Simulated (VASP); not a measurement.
Write the native input for VASP 6.6.1 that does the following.

| Quantity | Value |
| --- | --- |
| Task | single point |
| Functional | PBE |
| Potentials or basis | VASP PAW PBE potentials, release 64 (As, Se) |
| Cutoff | 520 eV |
| k mesh | 12 × 12 × 10 |
| Occupations | gaussian, width 0.1 eV |
| Spin | no spin polarisation |
| Dipole correction | no |
| Further INCAR settings | ALGO = Normal; EDIFF = 1e-06; NBANDS = 15 |

The structure of As2Se lies in POSCAR:

```
As2Se
1.0
    3.7365020715      0.0000000000      0.0000000000
    0.0000000000      3.7365020715      0.0000000000
    0.0000000000      0.0000000000      4.9617790674
As Se
2 1
Direct
    0.5000000000      0.0000000000      0.9033836629
    0.0000000000      0.5000000000      0.0966163371
    0.0000000000      0.0000000000      0.5000000000
```

The cell was generated, and may not be a known phase.

One way to write it, as run:

INCAR

```
ALGO = Normal ; EDIFF = 1E-6
ENCUT = 520 ; GGA = PE
ISIF = 2 ; ISMEAR = 0
LASPH = T ; LCHARG = F
LREAL = F ; LWAVE = F
NBANDS = 15 ; NELM = 100
PREC = Accurate ; SIGMA = 0.1
```

KPOINTS

```
k-points
0
Gamma
  12 12 10
```

Potentials or basis: VASP PAW PBE potentials, release 64 (As, Se).

The run is started by

```console
$ cat potpaw_PBE.64/As/POTCAR potpaw_PBE.64/Se/POTCAR > POTCAR
$ mpirun -np 1 vasp_std > vasp.out
```

Results of the run:

| Item | Value |
| --- | --- |
| Pressure | 0.1 GPa |
| Largest force | 0.004 eV/Å |
| Band gap on the k mesh | zero (bands 8 and 9 overlap by 1.94 eV) |

Run time: 95 s on 1 thread of AMD EPYC 7R13 Processor (Zen 3), on a shared host, peak memory 0.27 GiB.
